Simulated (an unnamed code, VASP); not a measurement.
TaAs3 in VASP and in the unnamed code

Contents of INCAR:

```
SYSTEM = TaAs3
ALGO = Normal ; EDIFF = 1E-6
EDIFFG = -0.04 ; ENCUT = 600
GGA = PE ; IBRION = 2
ISIF = 3 ; ISMEAR = 0
LASPH = .True. ; LCHARG = .False.
LREAL = .False. ; LWAVE = .False.
NELM = 80 ; NSW = 90
PREC = Accurate ; SIGMA = 0.1
```

Contents of KPOINTS:

```
k-points
0
Gamma
  3 3 3
  0 0 0
```

The input POSCAR:

```
TaAs3
1.0
    3.7010131965      2.1367809653      3.4759809020
   -3.7010131965      2.1367809653      3.4759809020
    0.0000000000     -4.2735619305      3.4759809020
Ta As
2 6
Direct
    0.2690000000      0.2690000000      0.2690000000
    0.7310000000      0.7310000000      0.7310000000
    0.7970000000      0.2520000000      0.7970000000
    0.7970000000      0.7970000000      0.2520000000
    0.2520000000      0.7970000000      0.7970000000
    0.2030000000      0.7480000000      0.2030000000
    0.7480000000      0.2030000000      0.2030000000
    0.2030000000      0.2030000000      0.7480000000
```

Input for the unnamed code:

```yaml
crystal:
  lattice:
    - [3.7010131965, 2.1367809653, 3.475980902]
    - [-3.7010131965, 2.1367809653, 3.475980902]
    - [0.0, -4.2735619305, 3.475980902]
  atoms:
    - { symbol: Ta, position: [0.269, 0.269, 0.269] }
    - { symbol: Ta, position: [0.731, 0.731, 0.731] }
    - { symbol: As, position: [0.797, 0.252, 0.797] }
    - { symbol: As, position: [0.797, 0.797, 0.252] }
    - { symbol: As, position: [0.252, 0.797, 0.797] }
    - { symbol: As, position: [0.203, 0.748, 0.203] }
    - { symbol: As, position: [0.748, 0.203, 0.203] }
    - { symbol: As, position: [0.203, 0.203, 0.748] }
basis:
  ecutwfc: 420
kpoints:
  mp_grid: { grid: [3, 3, 3] }
hamiltonian:
  xc: pbe
scf:
  occupations: { method: gaussian, width: 0.1 }
  lower_state_search: "off"
output:
  forces: true
  stress: true
  eigenvalues: true
relax:
  adjacent_minimum: "off"
  f_tol: 0.04
  max_steps: 70
  cell: { stress_tol: 0.4 }
```

Alike in both runs: task relaxation of cell and atoms; functional PBE; k mesh 3 × 3 × 3; occupations gaussian, width 0.1 eV; no spin polarisation.

```csv
,VASP,unnamed code
version,VASP 6.6.1,unnamed code
potentials or method,"VASP PAW PBE potentials, release 64 (Ta_pv, As)","scalar-relativistic, plane waves, PAW"
plane-wave cutoff (eV),600,420
valence electrons in the cell,52,116
```

VASP gave:

| Property | Result |
| --- | --- |
| gap on the k mesh at the Fermi level, each at its own relaxed structure (eV) | none |
| relaxed volume (Å³/atom) | 18.79 |
| relaxed length of the cell vector where the two differ most in proportion (Å) | 5.339 |

Problem. Estimate the unnamed code's values.

Solution. gap on the k mesh at the Fermi level, each at its own relaxed structure (eV): none; relaxed volume (Å³/atom): 18.80; relaxed length of the cell vector where the two differ most in proportion (Å): 5.338.

A gap of «none» marks a metal or a gap that the smearing closes. VASP's potentials hold 52 valence electrons a cell and the unnamed code's 116, so a difference there can come from the potentials and not from the codes.

The k mesh is coarse, so the values compare programs but aren't converged. Spin-orbit coupling is off throughout.

How long it took:

- unnamed code: 54 s of wall time on 1 thread of an Arm Neoverse V2, started by `dft run input.yaml --threads 1 --pin off --max-ram 2560MiB --backend cpu --events-out ev --progress --plain --runs-dir out`.

Each run was timed once on a shared host, so it is rough. The unnamed code's time covers its whole relaxation, of 11 steps. The unnamed code was a development build.
